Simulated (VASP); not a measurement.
# Al2GaN3 (I4/mmm) in VASP: single point with PBE

Aim: the single point of Al2GaN3 with PBE.

All numbers are computed with VASP 6.6.1; they aren't measurements. Logs are shortened: lines on timing, memory, paths and dates and some standing lists are left out, and cuts for length are marked.

**1. The cell of the first run**

The structure is tetragonal, space group I4/mmm (No. 139). Conventional cell: a = 3.362 Å, b = 3.362 Å, c = 14.266 Å, α = 90.00°, β = 90.00°, γ = 90.00°. Within 3.1 Å of Al (site symmetry 4mm) lie 6 N at 2.38 Å. Within 3.1 Å of Ga (site symmetry 4/mmm) lie 6 N at 2.38 Å. N (site symmetry 4mm) has 5 Al at 2.38 Å and 1 Ga at 2.38 Å within 3.1 Å. Within 3.1 Å of N (site symmetry 4/mmm) lie 4 Ga at 2.38 Å and 2 Al at 2.38 Å.

**2. Single point, PBE, collinear spin, ferromagnetic start**

File INCAR:

```
ALGO     = Normal         # electronic algorithm
EDIFF    = 1E-6           # SCF threshold, eV
ENCUT    = 520            # plane-wave cutoff, eV
GGA      = PE             # functional
ISIF     = 2              # what is computed and relaxed
ISMEAR   = 0              # smearing method
ISPIN    = 2              # spin polarisation
LASPH    = True           # aspherical terms in the spheres
LCHARG   = False          # write CHGCAR
LORBIT   = 11             # projections on sites
LREAL    = False          # projectors in reciprocal space
LWAVE    = False          # write WAVECAR
MAGMOM   = 0 0 0 1 1 1    # initial moments
NBANDS   = 30             # bands
NELM     = 150            # most SCF steps
PREC     = Accurate       # precision mode
SIGMA    = 0.1            # smearing width, eV
```

File KPOINTS:

```
k-points
0
Gamma
  8 8 8
```

File POSCAR:

```
Al2GaN3
1.0
   -1.6812184300      1.6812184300      7.1328057100
    1.6812184300     -1.6812184300      7.1328057100
    1.6812184300      1.6812184300     -7.1328057100
Al Ga N
2 1 3
Direct
    0.8333333300      0.8333333300      0.0000000000
    0.1666666700      0.1666666700      0.0000000000
    0.5000000000      0.5000000000      0.0000000000
    0.6666666700      0.6666666700      0.0000000000
    0.3333333300      0.3333333300      0.0000000000
    0.0000000000      0.0000000000      0.0000000000
```

Potentials or basis: VASP PAW PBE potentials, release 64 (Al, Ga_d, N).

Launch:

```sh
$ cat potpaw_PBE.64/Al/POTCAR potpaw_PBE.64/Ga_d/POTCAR potpaw_PBE.64/N/POTCAR > POTCAR
$ mpirun -np 1 vasp_std > vasp.out
```

OUTCAR:

```text
EDIFF = 1E-6
   ENCUT = 520
   GGA = PE
   ISIF = 2
   ISMEAR = 0
   ISPIN = 2
   LASPH = True
   LORBIT = 11
   LREAL = False
   NELM = 150
   PREC = Accurate

 ion  position               nearest neighbor table
   1  0.833  0.833  0.000-   4 2.38   5 2.38   5 2.38   5 2.38   5 2.38   6 2.38   2 3.36   2 3.36
                             2 3.36   2 3.36
   2  0.167  0.167  0.000-   5 2.38   4 2.38   4 2.38   4 2.38   4 2.38   6 2.38   1 3.36   1 3.36
                             1 3.36   1 3.36
   3  0.500  0.500  0.000-
   4  0.667  0.667  0.000-   1 2.38   2 2.38   2 2.38   2 2.38   2 2.38
   5  0.333  0.333  0.000-   2 2.38   1 2.38   1 2.38   1 2.38   1 2.38
   6  0.000  0.000  0.000-   1 2.38   2 2.38

  LATTYP: Found a body centered tetragonal cell.
 ALAT       =     3.3624368600
 C/A-ratio  =     4.2426406841

  Lattice vectors:

 A1 = (  -1.6812184300,   1.6812184300,   7.1328057100)
 A2 = (   1.6812184300,  -1.6812184300,   7.1328057100)
 A3 = (   1.6812184300,   1.6812184300,  -7.1328057100)

Analysis of symmetry for initial positions (statically):
=====================================================================
 Subroutine PRICEL returns:
 Original cell was already a primitive cell.

 Routine SETGRP: Setting up the symmetry group for a
 body centered tetragonal supercell.

 Subroutine GETGRP returns: Found 16 space group operations
 (whereof 16 operations were pure point group operations)
 out of a pool of 16 trial point group operations.

The static configuration has the point symmetry D_4h.

Analysis of symmetry for dynamics (positions and initial velocities):
=====================================================================
 Subroutine PRICEL returns:
 Original cell was already a primitive cell.

 Routine SETGRP: Setting up the symmetry group for a
 body centered tetragonal supercell.

 Subroutine GETGRP returns: Found 16 space group operations
 (whereof 16 operations were pure point group operations)
 out of a pool of 16 trial point group operations.

The dynamic configuration has the point symmetry D_4h.

Analysis of structural, dynamic, and magnetic symmetry:
=====================================================================
 Subroutine PRICEL returns:
 Original cell was already a primitive cell.

 Routine SETGRP: Setting up the symmetry group for a
 body centered tetragonal supercell.

 Subroutine GETGRP returns: Found 16 space group operations
 (whereof 16 operations were pure point group operations)
 out of a pool of 16 trial point group operations.

The overall configuration has the point symmetry D_4h.

 Subroutine INISYM returns: Found 16 space group operations
 (whereof 16 operations are pure point group operations),
 and found     1 'primitive' translations

----------------------------------------------------------------------------------------

                                     Primitive cell

  volume of cell :      80.6434

  direct lattice vectors                    reciprocal lattice vectors
    -1.681218430  1.681218430  7.132805710     0.000000000  0.297403354  0.070098643
     1.681218430 -1.681218430  7.132805710     0.297403354  0.000000000  0.070098643
     1.681218430  1.681218430 -7.132805710     0.297403354  0.297403354  0.000000000

  length of vectors
     7.518637384  7.518637384  7.518637384     0.305552900  0.305552900  0.420591857

  position of ions in fractional coordinates (direct lattice)
     0.833333330  0.833333330  0.000000000
     0.166666670  0.166666670  0.000000000
     0.500000000  0.500000000  0.000000000
     0.666666670  0.666666670  0.000000000
     0.333333330  0.333333330  0.000000000
     0.000000000  0.000000000  0.000000000

  ion indices of the primitive-cell ions
   primitive index   ion index
                 1           1
                 2           2
                 3           3
                 4           4
                 5           5
                 6           6

----------------------------------------------------------------------------------------

 KPOINTS: k-points

Automatic generation of k-mesh.
 Grid dimensions read from file:
 generate k-points for:    8    8    8
[... 46 lines left out ...]
   k-points           NKPTS =     59   k-points in BZ     NKDIM =     59   number of bands    NBANDS=     30
   number of dos      NEDOS =    301   number of ions     NIONS =      6
   total plane-waves  NPLWV = 175616
   dimension x,y,z NGX =    56 NGY =   56 NGZ =   56
   dimension x,y,z NGXF=   112 NGYF=  112 NGZF=  112
   ions per type =               2   1   3
   NGX,Y,Z   is equivalent  to a cutoff of  12.38, 12.38, 12.38 a.u.
   NGXF,Y,Z  is equivalent  to a cutoff of  24.76, 24.76, 24.76 a.u.
 SYSTEM =  unknown system
   PREC   = accura    normal or accurate (medium, high low for compatibility)
   ISTART =      0    job   : 0-new  1-cont  2-samecut
   ICHARG =      2    charge: 1-file 2-atom 10-const
   ISPIN  =      2    spin polarized calculation?
   LNONCOLLINEAR =      F non collinear calculations
   LSORBIT =      F    spin-orbit coupling
   LASPH  =      T    aspherical Exc in radial PAW
   ENCUT  =  520.0 eV  38.22 Ry    6.18 a.u.  13.98 13.98 13.98*2*pi/ulx,y,z
   NELM   =    150;   NELMIN=  2; NELMDL= -5     # of ELM steps
   EDIFF  = 0.1E-05   stopping-criterion for ELM
   LREAL  =      F    real-space projection
   EDIFFG = 0.1E-04   stopping-criterion for IOM
   NSW    =      0    number of steps for IOM
   IBRION =     -1    ionic relax: 0-MD 1-quasi-New 2-CG
   NFREE  =      0    steps in history (QN), initial steepest desc. (CG)
   ISIF   =      2    stress and relaxation
   ISYM   =      2    0-nonsym 1-usesym 2-fastsym
   POTIM  = 0.5000    time-step for ionic-motion
   TEBEG  =    0.0;   TEEND  =   0.0 temperature during run
   PSTRESS=    0.0 pullay stress
   NELECT =      34.0000    total number of electrons
   NUPDOWN=      -1.0000    fix difference up-down
   EMIN   =  10.00;   EMAX   =-10.00  energy-range for DOS
   EFERMI =   0.00;   METHOD = LEGACY
   ISMEAR =     0;   SIGMA  =   0.10  broadening in eV -4-tet -1-fermi 0-gaus
   EFERMI_NEDOS =   21; number of points for ismear=-14 and -15
   IALGO  =     38    algorithm
   IMIX   =      4    mixing-type and parameters
     AMIX     =   0.40;   BMIX     =  1.00
     AMIX_MAG =   1.60;   BMIX_MAG =  1.00
  volume/ion in A,a.u.               =      13.44        90.70
  Fermi-wavevector in a.u.,A,eV,Ry     =   1.227566  2.319764 20.502874  1.506919
  Thomas-Fermi vector in A             =   2.362525
   LORBIT       =     11    0 simple, 1 ext, 2 COOP (PROOUT), +10 PAW based schemes
   GGA     = PE    functional components
   LHFCALC =     F    Hartree Fock is set to
   AEXX    =    0.0000 exact exchange contribution
   IVDW    =     0    specifies the selected vdW correction
   LEPSILON=     F    determine dielectric tensor
   LRPA    =     F    only Hartree local field effects (RPA)
 spin polarized calculation
 Gauss-broadening in eV      SIGMA  =   0.10
  energy-cutoff  :      520.00
  volume of cell :       80.64
 maximum number of plane-waves:      2191
   NGX = 27   NGY = 27   NGZ = 27

 number of electron      34.0000007 magnetization       0.0006084

 number of electron      34.0000007 magnetization      -0.0000351

 Free energy of the ion-electron system (eV)
  ---------------------------------------------------
  ext. energy  EPLUGINS =         0.00000000
  ---------------------------------------------------
  free energy    TOTEN  =       -35.15125667 eV

  energy without entropy =      -35.14910719  energy(sigma->0) =      -35.15018193

 E-fermi :   4.6394     XC(G=0): -10.5288

 val. band max:        4.5947404194   @ k =   0.5000   0.5000   0.0000
 cond. band min:       4.6532635740   @ k =   0.5000   0.5000   0.5000
 fundamental gap:      0.0585231546
 Fermi energy:         4.6394284375

 spin component 1

 k-point     1 :       0.0000    0.0000    0.0000
  band No.  band energies     occupation
      1      -9.8016      1.00000
      2      -9.5735      1.00000
      3      -9.5734      1.00000
      4      -9.4962      1.00000
      5      -9.4962      1.00000
      6      -9.4852      1.00000
[... 757 lines left out ...]
     28      13.9322      0.00000
     29      13.9393      0.00000

 [... further k-points ...]

 spin component 2

 k-point     1 :       0.0000    0.0000    0.0000
  band No.  band energies     occupation
      1      -9.8016      1.00000
      2      -9.5735      1.00000
      3      -9.5734      1.00000
      4      -9.4962      1.00000
      5      -9.4962      1.00000
      6      -9.4852      1.00000
[... 757 lines left out ...]
     28      13.9322      0.00000
     29      13.9393      0.00000

 [... further k-points ...]

 [bands above 29 left out]

------------------------ aborting loop because EDIFF is reached ----------------------------------------

  FORCE on cell =-STRESS in cart. coord.  units (eV):
  Direction    XX          YY          ZZ          XY          YZ          ZX
  --------------------------------------------------------------------------------------
  -------------------------------------------------------------------------------------
  Total      -19.9308146    -19.9308146    -19.7651447      0.0000000     -0.0000000      0.0000000
  in kB     -395.9742648   -395.9742648   -392.6828275      0.0000000     -0.0000000      0.0000000
  external PRESSURE =    -394.8771191 kB  Pullay stress =       0.0000000 kB

 VOLUME and BASIS-vectors are now :
 -----------------------------------------------------------------------------
  energy-cutoff  :      520.00
  volume of cell :       80.64
      direct lattice vectors                 reciprocal lattice vectors
    -1.681218430  1.681218430  7.132805710     0.000000000  0.297403354  0.070098643
     1.681218430 -1.681218430  7.132805710     0.297403354  0.000000000  0.070098643
     1.681218430  1.681218430 -7.132805710     0.297403354  0.297403354  0.000000000

 POSITION                                       TOTAL-FORCE (eV/Angst)
 -----------------------------------------------------------------------------------
      0.00000      0.00000     11.88801        -0.000000     -0.000000      0.057007
      0.00000      0.00000      2.37760        -0.000000     -0.000000     -0.057007
      0.00000      0.00000      7.13281        -0.000000     -0.000000     -0.000000
      0.00000      0.00000      9.51041         0.000000      0.000000      0.396160
      0.00000      0.00000      4.75520         0.000000      0.000000     -0.396160
      0.00000      0.00000      0.00000        -0.000000     -0.000000     -0.000000
 -----------------------------------------------------------------------------------
    total drift:                                0.000000      0.000000      0.000000

  FREE ENERGIE OF THE ION-ELECTRON SYSTEM (eV)
  ---------------------------------------------------
  free  energy   TOTEN  =       -35.1512566661 eV

  energy  without entropy=      -35.1491071874  energy(sigma->0) =      -35.15018193

 total charge

# of ion       s       p       d       tot
------------------------------------------
    1        0.315   0.228   0.000   0.543
    2        0.315   0.228   0.000   0.543
    3        0.753   0.466  10.028  11.247
    4        1.253   2.276   0.000   3.530
    5        1.253   2.276   0.000   3.530
    6        1.267   2.247   0.000   3.514
--------------------------------------------------
tot          5.157   7.722  10.028  22.907

 magnetization (x)

# of ion       s       p       d       tot
------------------------------------------
    1        0.000   0.000   0.000   0.000
    2        0.000   0.000   0.000   0.000
    3        0.000   0.000  -0.000   0.000
    4       -0.000  -0.000   0.000  -0.000
    5       -0.000  -0.000   0.000  -0.000
    6       -0.000  -0.000   0.000  -0.000
--------------------------------------------------
tot          0.000  -0.000  -0.000  -0.000
```

Wall time 21 min (1 thread of Oxide Virtual Turin-like, shared host); peak memory 0.62 GiB.

Results:

- Free energy: -35.1513 eV
- Pressure: -39.5 GPa
- Largest force: 0.396 eV/Å
- Band gap on the k mesh: zero (filled and empty bands overlap)
- Net moment: 0.00 μB per cell
- Valence electrons inside the program's atomic spheres: Al 0.54; Ga 11.25; N 3.53, 3.51

Forces in eV/Å, atoms in the order of the input:
```
Al   0.000  0.000  0.057
Al   0.000  0.000 -0.057
Ga   0.000  0.000  0.000
N    0.000  0.000  0.396
N    0.000  0.000 -0.396
N    0.000  0.000  0.000
```

Stress tensor (GPa, compression positive):
```
-39.60   0.00   0.00
  0.00 -39.60   0.00
  0.00   0.00 -39.27
```
